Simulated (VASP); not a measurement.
Set up this calculation in VASP 6.6.1, as the native input.

```yaml
Task: single point
Functional: PBE
Potentials_or_basis: VASP PAW PBE potentials, release 64 (P)
Cutoff: 520 eV
k_mesh: 14 × 14 × 10
Occupations: gaussian, width 0.1 eV
Spin: no spin polarisation
Dipole_correction: no
Further_INCAR_settings: ALGO = Normal; EDIFF = 1e-06; NBANDS = 18
```

The structure of P lies in POSCAR:

```
P
1.0
    2.4708506403     -2.4709290748      0.0000000000
    2.4708506403      2.4709290748      0.0000000000
    0.0000000000      0.0000000000      4.9623555432
P
4
Direct
    0.7500000000      0.2500000000      0.0213173575
    0.7500000000      0.2500000000      0.4786826425
    0.2500000000      0.7500000000      0.9786826425
    0.2500000000      0.7500000000      0.5213173575
```

The cell was generated, and may not be a known phase.

One way to write it, as run:

INCAR

```
ALGO = Normal
EDIFF = 1E-6
ENCUT = 520
GGA = PE
ISIF = 2
ISMEAR = 0
LASPH = T
LCHARG = T
LELF = T
LREAL = F
LVHAR = T
LWAVE = F
NBANDS = 18
NELM = 100
PREC = Accurate
SIGMA = 0.1
```

KPOINTS

```
k-points
0
Gamma
  14 14 10
```

Potentials or basis: VASP PAW PBE potentials, release 64 (P).

Launch:

```console
$ cat potpaw_PBE.64/P/POTCAR > POTCAR
$ mpirun -np 1 vasp_std > vasp.out
```

It gave:

```yaml
Pressure: -0.3 GPa
Largest_force: 0.034 eV/Å
Band_gap_on_the_k_mesh: zero (bands 10 and 11 overlap by 0.98 eV)
```

It took 5.9 min on 1 thread of Oxide Virtual Turin-like Processor (shared host), peak memory 0.33 GiB.
